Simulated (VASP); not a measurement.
# Au (Fm-3m) in VASP: notebook, part 2 of 2

VASP 6.6.1. Earlier steps stand in the parts before.

## 3. Single point, r2SCAN

This run uses another cell than the first one, of 16.18 Å³/atom.

POSCAR reads:

```
Au
1.0
    0.0000000000      2.0074966285      2.0074966285
    2.0074966285      0.0000000000      2.0074966285
    2.0074966285      2.0074966285      0.0000000000
Au
1
Direct
    0.0000000000      0.0000000000      0.0000000000
```

INCAR.step1 reads:

```
  ALGO = Normal
  EDIFF = 1E-5
  ENCUT = 550
  GGA = PE
  GGA_COMPAT = False
  ISMEAR = 1
  LASPH = True
  LCHARG = False
  LREAL = False
  LWAVE = True
  NBANDS = 12
  NELM = 120
  PREC = Accurate
  SIGMA = 0.1
```

INCAR.step2 reads:

```
  ALGO = Normal
  EDIFF = 1E-6
  ENCUT = 550
  GGA_COMPAT = False
  ISIF = 2
  ISMEAR = 1
  ISTART = 1
  LASPH = True
  LCHARG = False
  LMIXTAU = True
  LREAL = False
  LWAVE = False
  METAGGA = R2SCAN
  NBANDS = 12
  NELM = 120
  PREC = Accurate
  SIGMA = 0.1
```

KPOINTS reads:

```
k-points
0
Gamma
  12 12 12
```

Potentials or basis: VASP PAW PBE potentials, release 64 (Au).

Command:

```
cat potpaw_PBE.64/Au/POTCAR > POTCAR
cp INCAR.step1 INCAR
mpirun -np 1 vasp_std > vasp.out
cp INCAR.step2 INCAR
mpirun -np 1 vasp_std > vasp.out
```

OUTCAR:

```text
EDIFF = 1E-6
   ENCUT = 550
   ISIF = 2
   ISMEAR = 1
   ISTART = 1
   LASPH = True
   LREAL = False
   METAGGA = R2SCAN
   NELM = 120
   PREC = Accurate

 ion  position               nearest neighbor table
   1  0.000  0.000  0.000-

  LATTYP: Found a face centered cubic cell.
 ALAT       =     4.0149932570

  Lattice vectors:

 A1 = (   0.0000000000,   2.0074966285,   2.0074966285)
 A2 = (   2.0074966285,   0.0000000000,   2.0074966285)
 A3 = (   2.0074966285,   2.0074966285,   0.0000000000)

Analysis of symmetry for initial positions (statically):
=====================================================================
 Subroutine PRICEL returns:
 Original cell was already a primitive cell.

 Routine SETGRP: Setting up the symmetry group for a
 face centered cubic supercell.

 Subroutine GETGRP returns: Found 48 space group operations
 (whereof 48 operations were pure point group operations)
 out of a pool of 48 trial point group operations.

The static configuration has the point symmetry O_h .

Analysis of symmetry for dynamics (positions and initial velocities):
[... 167 lines left out ...]
      1      -0.4715      2.00000
      2       4.9618      2.00000
      3       4.9618      2.00000
      4       4.9618      2.00000
      5       6.6449      2.00000
      6       6.6449      2.00000
      7      25.4489      0.00000
      8      29.8735      0.00000
      9      29.8735      0.00000
     10      29.8735      0.00000
     11      35.3444      0.00000
     12      40.4041      0.00000
[... 331 lines left out ...]
 k-point    24 :      -0.4167    0.1667    0.0000
  band No.  band energies     occupation
      1       2.8124      2.00000
      2       4.5073      2.00000
      3       5.4775      2.00000
      4       6.0256      2.00000
      5       7.7652      2.00000
      6      11.5876     -0.00000
      7      14.1644      0.00000
      8      24.0312      0.00000
      9      26.8289      0.00000
     10      27.6823      0.00000
     11      36.5195      0.00000
     12      37.2528      0.00000

 [... further k-points ...]

------------------------ aborting loop because EDIFF is reached ----------------------------------------

  FORCE on cell =-STRESS in cart. coord.  units (eV):
  Direction    XX          YY          ZZ          XY          YZ          ZX
  --------------------------------------------------------------------------------------
  -------------------------------------------------------------------------------------
  Total        1.6334462      1.6334462      1.6334462      0.0000000      0.0000000     -0.0000000
  in kB      161.7413095    161.7413095    161.7413095      0.0000000      0.0000000     -0.0000000
  external PRESSURE =     161.7413095 kB  Pullay stress =       0.0000000 kB

 VOLUME and BASIS-vectors are now :
 -----------------------------------------------------------------------------
  energy-cutoff  :      550.00
  volume of cell :       16.18
      direct lattice vectors                 reciprocal lattice vectors
     0.000000000  2.007496629  2.007496629    -0.249066421  0.249066421  0.249066421
     2.007496629  0.000000000  2.007496629     0.249066421 -0.249066421  0.249066421
     2.007496629  2.007496629  0.000000000     0.249066421  0.249066421 -0.249066421

 POSITION                                       TOTAL-FORCE (eV/Angst)
 -----------------------------------------------------------------------------------
      0.00000      0.00000      0.00000        -0.000000      0.000000     -0.000000
 -----------------------------------------------------------------------------------
    total drift:                               -0.000000      0.000000     -0.000000

  FREE ENERGIE OF THE ION-ELECTRON SYSTEM (eV)
  ---------------------------------------------------
  free  energy   TOTEN  =       -50.5198136474 eV

  energy  without entropy=      -50.5201594900  energy(sigma->0) =      -50.51992893
```

Wall time 48 s (1 thread of Intel Xeon 8481C, shared host); peak memory 0.15 GiB.

What came out:

- Free energy: -50.5198 eV
- Pressure: 16.2 GPa
- Band gap on the k mesh: zero (an odd number of electrons rules out a gap without spin polarisation)

Caveat: the cell stands under pressure; the PAW data sets were made with another functional, which shifts forces and pressure a little; spin-orbit coupling is left out, which moves the levels of the heavy elements.

## 4. Single point, r2SCAN

This run uses another cell than the first one, of 16.85 Å³/atom.

POSCAR reads:

```
Au
1.0
    0.0000000000      2.0350000000      2.0350000000
    2.0350000000      0.0000000000      2.0350000000
    2.0350000000      2.0350000000      0.0000000000
Au
1
Direct
    0.0000000000      0.0000000000      0.0000000000
```

INCAR.step1 reads:

```
SYSTEM = Au
PREC = Accurate ; ENCUT = 550
ISMEAR = 1 ; SIGMA = 0.1
LREAL = .False. ; LASPH = .True.
NELM = 120 ; NBANDS = 12
GGA = PE ; ALGO = Normal
EDIFF = 1E-5 ; LWAVE = .True.
LCHARG = .False. ; GGA_COMPAT = .False.
```

INCAR.step2 reads:

```
SYSTEM = Au
PREC = Accurate ; ENCUT = 550
EDIFF = 1E-6 ; ISMEAR = 1
SIGMA = 0.1 ; LREAL = .False.
LASPH = .True. ; NELM = 120
ALGO = Normal ; ISIF = 2
LWAVE = .False. ; LCHARG = .False.
METAGGA = R2SCAN ; LMIXTAU = .True.
NBANDS = 12 ; ISTART = 1
GGA_COMPAT = .False.
```

KPOINTS reads:

```
Automatic mesh
0
Gamma
  12 12 12
  0 0 0
```

Potentials or basis: VASP PAW PBE potentials, release 64 (Au).

Command:

```
cat potpaw_PBE.64/Au/POTCAR > POTCAR
cp INCAR.step1 INCAR
mpirun -np 1 vasp_std > vasp.out
cp INCAR.step2 INCAR
mpirun -np 1 vasp_std > vasp.out
```

OUTCAR:

```text
SYSTEM = Au
   PREC = Accurate
   ENCUT = 550
   EDIFF = 1E-6
   ISMEAR = 1
   LREAL = .False.
   LASPH = .True.
   NELM = 120
   ISIF = 2
   METAGGA = R2SCAN
   ISTART = 1

 ion  position               nearest neighbor table
   1  0.000  0.000  0.000-

  LATTYP: Found a face centered cubic cell.
 ALAT       =     4.0700000000

  Lattice vectors:

 A1 = (   0.0000000000,   2.0350000000,   2.0350000000)
 A2 = (   2.0350000000,   0.0000000000,   2.0350000000)
 A3 = (   2.0350000000,   2.0350000000,   0.0000000000)

Analysis of symmetry for initial positions (statically):
=====================================================================
 Subroutine PRICEL returns:
 Original cell was already a primitive cell.

 Routine SETGRP: Setting up the symmetry group for a
 face centered cubic supercell.

 Subroutine GETGRP returns: Found 48 space group operations
 (whereof 48 operations were pure point group operations)
 out of a pool of 48 trial point group operations.

The static configuration has the point symmetry O_h .

Analysis of symmetry for dynamics (positions and initial velocities):
=====================================================================
 Subroutine PRICEL returns:
[... 170 lines left out ...]
      6       6.0647      2.00000
      7      24.8168      0.00000
      8      28.9826      0.00000
      9      28.9826      0.00000
     10      28.9826      0.00000
     11      34.3027      0.00000
     12      38.8825      0.00000
[... 331 lines left out ...]
 k-point    24 :      -0.4167    0.1667    0.0000
  band No.  band energies     occupation
      1       2.4831      2.00000
      2       4.0862      2.00000
      3       4.9862      2.00000
      4       5.5277      2.00000
      5       7.1115      2.00000
      6      10.8663     -0.00000
      7      13.2660      0.00000
      8      23.0439      0.00000
      9      25.9828      0.00000
     10      26.5966      0.00000
     11      35.3554      0.00000
     12      36.0389      0.00000

 [... further k-points ...]

------------------------ aborting loop because EDIFF is reached ----------------------------------------

  FORCE on cell =-STRESS in cart. coord.  units (eV):
  Direction    XX          YY          ZZ          XY          YZ          ZX
  --------------------------------------------------------------------------------------
  -------------------------------------------------------------------------------------
  Total        0.7810214      0.7810214      0.7810214     -0.0000000      0.0000000     -0.0000000
  in kB       74.2421054     74.2421054     74.2421054     -0.0000000      0.0000000     -0.0000000
  external PRESSURE =      74.2421054 kB  Pullay stress =       0.0000000 kB

 VOLUME and BASIS-vectors are now :
 -----------------------------------------------------------------------------
  energy-cutoff  :      550.00
  volume of cell :       16.85
      direct lattice vectors                 reciprocal lattice vectors
     0.000000000  2.035000000  2.035000000    -0.245700246  0.245700246  0.245700246
     2.035000000  0.000000000  2.035000000     0.245700246 -0.245700246  0.245700246
     2.035000000  2.035000000  0.000000000     0.245700246  0.245700246 -0.245700246

 POSITION                                       TOTAL-FORCE (eV/Angst)
 -----------------------------------------------------------------------------------
      0.00000      0.00000      0.00000         0.000000     -0.000000      0.000000
 -----------------------------------------------------------------------------------
    total drift:                               -0.000000      0.000000     -0.000000

  FREE ENERGIE OF THE ION-ELECTRON SYSTEM (eV)
  ---------------------------------------------------
  free  energy   TOTEN  =       -50.5688805747 eV

  energy  without entropy=      -50.5690128759  energy(sigma->0) =      -50.56892468
```

Wall time 44 s (1 thread of Intel Xeon 8481C, shared host); peak memory 0.16 GiB.

What came out:

| Property | Result |
| --- | --- |
| Free energy | -50.5689 eV |
| Pressure | 7.4 GPa |
| Band gap on the k mesh | zero (an odd number of electrons rules out a gap without spin polarisation) |

Caveat: the cell stands under pressure; the PAW data sets were made with another functional, which shifts forces and pressure a little; spin-orbit coupling is left out, which moves the levels of the heavy elements.

## 5. Overview

| cell | gap on the mesh (eV) | pressure (GPa) |
| --- | --- | --- |
| a = 2.819 Å, angles 60.0°, 1 atom | none | 21.6 |
| a = 2.839 Å, angles 60.0°, 1 atom | none | 16.2 |
| a = 2.878 Å, angles 60.0°, 1 atom | none | 7.4 |

Alike in all rows: task single point; level r2SCAN; potentials or basis VASP PAW PBE potentials, release 64 (Au); no spin polarisation; k mesh 12 × 12 × 12; cutoff (eV) 550; smearing methfessel-paxton 0.1 eV.

Caveats: the cell stands under pressure; the PAW data sets were made with another functional, which shifts forces and pressure a little; spin-orbit coupling is left out, which moves the levels of the heavy elements.

Total energies depend on the potentials used, so only differences within one code and one set of settings carry meaning.
